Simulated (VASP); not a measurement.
Set up this calculation in VASP 6.6.1, as the native input.

```yaml
Task: relaxation of shape and atoms at fixed volume
Functional: LDA
Potentials_or_basis: VASP PAW LDA potentials, release 64 (W_sv, C)
Cutoff: 600 eV
k_mesh: 10 × 10 × 8
Occupations: gaussian, width 0.05 eV
Spin: no spin polarisation
Dipole_correction: no
Further_INCAR_settings: ALGO = Normal; EDIFF = 1e-07; IBRION = 2; EDIFFG = -0.02; NSW = 60; ISIF = 4
```

The structure of WC lies in POSCAR:

```
WC
1.0
    2.9009900485      0.0000000000      0.0000000000
   -1.4504950242      2.5123310781      0.0000000000
    0.0000000000      0.0000000000      2.8280461283
W C
1 1
Direct
    0.0000000000      0.0000000000      0.0000000000
    0.6666666667      0.3333333333      0.5000000000
```

The input as run:

INCAR

```
PREC     = Accurate       # precision mode
ENCUT    = 600            # plane-wave cutoff, eV
EDIFF    = 1E-7           # SCF threshold, eV
ISMEAR   = 0              # smearing method
SIGMA    = 0.05           # smearing width, eV
LREAL    = False          # projectors in reciprocal space
LASPH    = True           # aspherical terms in the spheres
NELM     = 120            # most SCF steps
ALGO     = Normal         # electronic algorithm
ISIF     = 4              # what is computed and relaxed
LWAVE    = False          # write WAVECAR
LCHARG   = False          # write CHGCAR
IBRION   = 2              # ionic algorithm
NSW      = 60             # ionic steps
EDIFFG   = -0.02          # ionic threshold
GGA_COMPAT= False        
NELMIN   = 4
```

KPOINTS

```
Automatic mesh
0
Gamma
  10 10 8
```

Potentials or basis: VASP PAW LDA potentials, release 64 (W_sv, C).

Command:

```bash
$ cat potpaw_LDA.64/W_sv/POTCAR potpaw_LDA.64/C/POTCAR > POTCAR
$ mpirun -np 1 vasp_std > vasp.out
```

It gave:

The energy gained by relaxing is 0.1 meV/atom and the ionic steps are 3. The pressure after relaxing is -4.6 GPa. The band gap on the k mesh is zero (bands 9 and 10 overlap by 1.21 eV).

Caveat: spin-orbit coupling is left out, which moves the levels of the heavy elements.

Wall time 24 s on 1 thread of Intel Xeon 8481C (shared host), peak memory 0.15 GiB.
